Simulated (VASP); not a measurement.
# ZrB2 (P6/mmm) in VASP: vibrations by perturbation theory with LDA

Aim: the vibrations by perturbation theory of ZrB2 with LDA.

All numbers are computed with VASP 6.6.1; they aren't measurements. Logs are shortened: lines on timing, memory, paths and dates and some standing lists are left out, and cuts for length are marked.

**1. The cell of the first run**

Symmetry: P6/mmm, No. 191, hexagonal system. The conventional cell has a = 3.168 Å, b = 3.168 Å, c = 3.552 Å, α = 90.00°, β = 90.00°, γ = 120.00°. Zr (site symmetry 6/mmm) has 12 B at 2.55 Å and 6 Zr at 3.17 Å within 3.4 Å. Within 2.4 Å of B (site symmetry -6m2) lie 3 B at 1.83 Å.

**2. Vibrations by perturbation theory, LDA**

INCAR

```
SYSTEM = ZrB2
ALGO = Normal
EDIFF = 1E-8
ENCUT = 500
GGA = CA
GGA_COMPAT = .FALSE.
IBRION = 8
ISIF = 2
ISMEAR = -1
LASPH = .TRUE.
LCHARG = .FALSE.
LREAL = .FALSE.
LWAVE = .FALSE.
NBANDS = 16
NELM = 120
NSW = 1
PREC = Accurate
SIGMA = 0.15
```

KPOINTS

```
k-points
0
G
  12 12 12
  0 0 0
```

POSCAR

```
ZrB2
1.0
    3.1675246585      0.0000000000      0.0000000000
   -1.5837623292      2.7431568213      0.0000000000
    0.0000000000      0.0000000000      3.5523880600
Zr B
1 2
Direct
    0.0000000000      0.0000000000      0.0000000000
    0.3333333333      0.6666666667      0.5000000000
    0.6666666667      0.3333333333      0.5000000000
```

Potentials or basis: VASP PAW LDA potentials, release 64 (Zr_sv, B).

Run with:

```bash
> cat potpaw_LDA.64/Zr_sv/POTCAR potpaw_LDA.64/B/POTCAR > POTCAR
> mpirun -np 1 vasp_std > vasp.out
```

OUTCAR:

```text
SYSTEM = ZrB2
   EDIFF = 1E-8
   ENCUT = 500
   GGA = CA
   IBRION = 8
   ISIF = 2
   ISMEAR = -1
   LASPH = .TRUE.
   LREAL = .FALSE.
   NELM = 120
   NSW = 1
   PREC = Accurate

 ion  position               nearest neighbor table
   1  0.000  0.000  0.000-   2 2.55   3 2.55   2 2.55   3 2.55   2 2.55   2 2.55   3 2.55   3 2.55
                             3 2.55   3 2.55   2 2.55   2 2.55
   2  0.333  0.667  0.500-   3 1.83   3 1.83   3 1.83   1 2.55   1 2.55   1 2.55   1 2.55   1 2.55
                             1 2.55
   3  0.667  0.333  0.500-   2 1.83   2 1.83   2 1.83   1 2.55   1 2.55   1 2.55   1 2.55   1 2.55
                             1 2.55

  LATTYP: Found a hexagonal cell.
 ALAT       =     3.1675246585
 C/A-ratio  =     1.1215028904

  Lattice vectors:

 A1 = (   3.1675246585,   0.0000000000,   0.0000000000)
 A2 = (  -1.5837623292,   2.7431568213,   0.0000000000)
 A3 = (   0.0000000000,   0.0000000000,   3.5523880600)

Analysis of symmetry for initial positions (statically):
=====================================================================
 Subroutine PRICEL returns:
 Original cell was already a primitive cell.

 Routine SETGRP: Setting up the symmetry group for a
 hexagonal supercell.

 Subroutine GETGRP returns: Found 24 space group operations
 (whereof 24 operations were pure point group operations)
 out of a pool of 24 trial point group operations.

The static configuration has the point symmetry D_6h.

Analysis of symmetry for dynamics (positions and initial velocities):
=====================================================================
 Subroutine PRICEL returns:
 Original cell was already a primitive cell.

 Routine SETGRP: Setting up the symmetry group for a
 hexagonal supercell.

 Subroutine GETGRP returns: Found 24 space group operations
 (whereof 24 operations were pure point group operations)
 out of a pool of 24 trial point group operations.

[... 637 lines left out ...]
 -----------------------------------------------------------------------------------
      0.00000      0.00000      0.00000        -0.000000     -0.000000      0.000000
     -0.00000      1.82877      1.77619        -0.000000     -0.000000      0.000000
      1.58376      0.91439      1.77619         0.000000      0.000000      0.000000
 -----------------------------------------------------------------------------------
    total drift:                               -0.000000      0.000000      0.000000

  FREE ENERGIE OF THE ION-ELECTRON SYSTEM (eV)
  ---------------------------------------------------
  free  energy   TOTEN  =       -27.4594475765 eV

  energy  without entropy=      -27.4399534559  energy(sigma->0) =      -27.44970052

[... ionic steps 2 to 3 ...]

--------------------------------------- Ionic step        4  -------------------------------------------

------------------------ aborting loop because EDIFF is reached ----------------------------------------
[... 11 lines left out ...]
[... ionic steps 8 to 8 ...]

--------------------------------------- Ionic step        9  -------------------------------------------

 Free energy of the ion-electron system (eV)
  ---------------------------------------------------
  ---------------------------------------------------
  free energy    TOTEN  =        -0.04503584 eV

  energy without entropy =       -0.04503584

------------------------ aborting loop because EDIFF is reached ----------------------------------------

 INTERNAL STRAIN TENSOR  FOR ION    2  DIRECTION 3   (eV/Angst):
 -----------------------------------------------------------------------------
    -0.00316 -0.00000  0.00000
    -0.00000 -0.00316  0.00000
    -0.00000 -0.00000  0.00211

 INTERNAL STRAIN TENSOR FOR ION    3 for displacements in x,y,z  (eV/Angst):
          X           Y           Z          XY          YZ          ZX
  --------------------------------------------------------------------------------
  x    -0.00000     0.00000     0.00000    -2.12497     0.00000     0.00000
  y    -2.12497     2.12497     0.00000     0.00000     0.00000     0.00000
  z     0.00000     0.00000     0.00000    -0.00000     0.00000     0.00000

 SECOND DERIVATIVES (NOT SYMMETRIZED)
 ------------------------------------
               1X          1Y          1Z          2X          2Y          2Z          3X          3Y          3Z
  1X   -12.613879   -0.000000    0.000000    6.306939    0.000000    0.000000    6.306939    0.000000    0.000000
  1Y    -0.000000  -12.613879    0.000000    0.000000    6.306939    0.000000    0.000000    6.306939    0.000000
  1Z     0.000000    0.000000  -13.139112    0.000000    0.000000    6.569556    0.000000    0.000000    6.569556
  2X     6.262362    0.000000    0.000000  -14.568916   -0.000000    0.000000    8.306554    0.000000    0.000000
  2Y     0.000000    6.262362    0.000000   -0.000000  -14.568916    0.000000    0.000000    8.306554    0.000000
  2Z    -0.000000    0.000000    6.558536   -0.000000    0.000000   -9.331320    0.000000    0.000000    2.772783
  3X     6.262362    0.000000    0.000000    8.306554    0.000000    0.000000  -14.568916   -0.000000    0.000000
  3Y     0.000000    6.262362    0.000000    0.000000    8.306554    0.000000   -0.000000  -14.568916    0.000000
  3Z    -0.000000    0.000000    6.558536    0.000000    0.000000    2.772783   -0.000000    0.000000   -9.331320

 Eigenvectors and eigenvalues of the dynamical matrix
 ----------------------------------------------------

   1 f  =   22.740646 THz   142.883694 2PiTHz  758.546305 cm-1    94.047713 meV
             X         Y         Z           dx          dy          dz
      0.000000  0.000000  0.000000     0.000000    0.000000    0.000000
     -0.000000  1.828771  1.776194     0.676532    0.205681   -0.000000
      1.583762  0.914386  1.776194    -0.676532   -0.205681    0.000000
[... 43 lines left out ...]
   9 f/i=    0.018524 THz     0.116391 2PiTHz    0.617901 cm-1     0.076610 meV
             X         Y         Z           dx          dy          dz
      0.000000  0.000000  0.000000     0.204658   -0.874875    0.000000
     -0.000000  1.828771  1.776194     0.070705   -0.302250    0.000000
      1.583762  0.914386  1.776194     0.070705   -0.302250    0.000000

--------------------------------------------------------------------------------------------------------

 ELASTIC MODULI CONTR FROM IONIC RELAXATION (kBar)
 Direction    XX          YY          ZZ          XY          YZ          ZX
 --------------------------------------------------------------------------------
 XX         -20.4920     20.4920      0.0000     -0.0000     -0.0000      0.0000
 YY          20.4920    -20.4920      0.0000     -0.0000      0.0000      0.0000
 ZZ           0.0000      0.0000      0.0000      0.0000      0.0000      0.0000
 XY          -0.0000     -0.0000      0.0000    -20.4920      0.0000      0.0000
 YZ          -0.0000      0.0000      0.0000      0.0000     -0.0000      0.0000
 ZX           0.0000      0.0000      0.0000      0.0000      0.0000      0.0000
 --------------------------------------------------------------------------------
```

OSZICAR:

```text
N       E                     dE             d eps       ncg     rms          rms(c)
DAV:   1     0.957272871250E+02    0.95727E+02   -0.94102E+03  4256   0.109E+03
DAV:   2    -0.263624603824E+02   -0.12209E+03   -0.11723E+03  5592   0.284E+02
DAV:   3    -0.302087840838E+02   -0.38463E+01   -0.38314E+01  6432   0.433E+01
DAV:   4    -0.302673050403E+02   -0.58521E-01   -0.58511E-01  5176   0.489E+00
[... 88 lines left out ...]
RMM:  10    -0.450358190755E-01   -0.19018E-06   -0.53892E-07 14259   0.527E-04    0.122E-05
RMM:  11    -0.450358499847E-01   -0.30909E-07   -0.24505E-07 15066   0.248E-04    0.125E-05
RMM:  12    -0.450358450380E-01    0.49467E-08   -0.13118E-07 14884   0.119E-04    0.778E-06
RMM:  13    -0.450358358084E-01    0.92296E-08   -0.55834E-08 14768   0.614E-05    0.293E-06
 Linear response finished
```

Run time: 20 min. Hardware: 1 thread of Oxide Virtual Turin-like, shared host; peak memory 0.53 GiB.

What came out:

* Highest phonon frequency at Γ: 759 cm⁻¹

Phonon frequencies in cm⁻¹ (negative: imaginary):
```csv
q point,frequencies
"(0.000, 0.000, 0.000)",-1 -1 0 442 442 452 552 759 759
```

Caveat: the cell stands under pressure or tension, which shifts response properties.
